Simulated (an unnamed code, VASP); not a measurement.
# ZnGe2N4: VASP beside the unnamed code

```
Zn Ge N
1.0
    -1.76488    4.55201    2.52460
     1.76488   -4.55201    2.52460
     1.76488    4.55201   -2.52460
Zn Ge N
1 2 4
Direct
  0.01053 0.01053 0.00000
  0.65761 0.47889 0.17873
  0.30016 0.47889 0.82127
  0.06043 0.86055 0.19988
  0.38930 0.07308 0.68378
  0.38930 0.70551 0.31622
  0.66067 0.86055 0.80012
```

Change from the starting cell: species swapped into the Mg2NiH4 type (Imm2, No. 44).

Alike in both runs: functional PBE; k mesh 10 × 10 × 10; occupations gaussian, width 0.1 eV; no spin polarisation.

The unnamed code relaxed the structure, and its values are those at the end. VASP's run is a single point on that final structure, the one shown.

|  | VASP | unnamed code |
| --- | --- | --- |
| version | VASP 6.6.1 | unnamed code |
| potentials or method | VASP PAW PBE potentials, release 64 (Zn, Ge_d, N) | scalar-relativistic, plane waves, PAW |
| plane-wave cutoff (eV) | 520 | 420 |
| valence electrons in the cell | 60 | 60 |

The unnamed code gave:

| Item | Value |
| --- | --- |
| gap on the k mesh at the Fermi level (eV) | none |
| pressure (GPa) | 0.0 |
| rms of the force components (eV/Å) | 0.001 |

Question: What did VASP give for the same quantities?

Answer: gap on the k mesh at the Fermi level (eV): none; pressure (GPa): 0.2; rms of the force components (eV/Å): 0.034.

A gap of «none» marks a metal or a gap that the smearing closes.

Run times:

|  | VASP | unnamed code |
| --- | --- | --- |
| wall time | not given | 228 s |
| run on | 1 core | 1 thread |
| processor | AMD EPYC 9R45 (Zen 5) | Intel Xeon 6975P-C (Granite Rapids) |
| launch command | `mpirun -np 1 vasp_std > vasp.out` | `dft run input.yaml --threads 1 --pin off --max-ram 2560MiB --backend cpu --events-out ev --progress --plain --runs-dir out` |

Each time is that of a single run on a shared host, so it is rough. The unnamed code's time covers its whole relaxation, of 9 steps. The unnamed code was a development build.
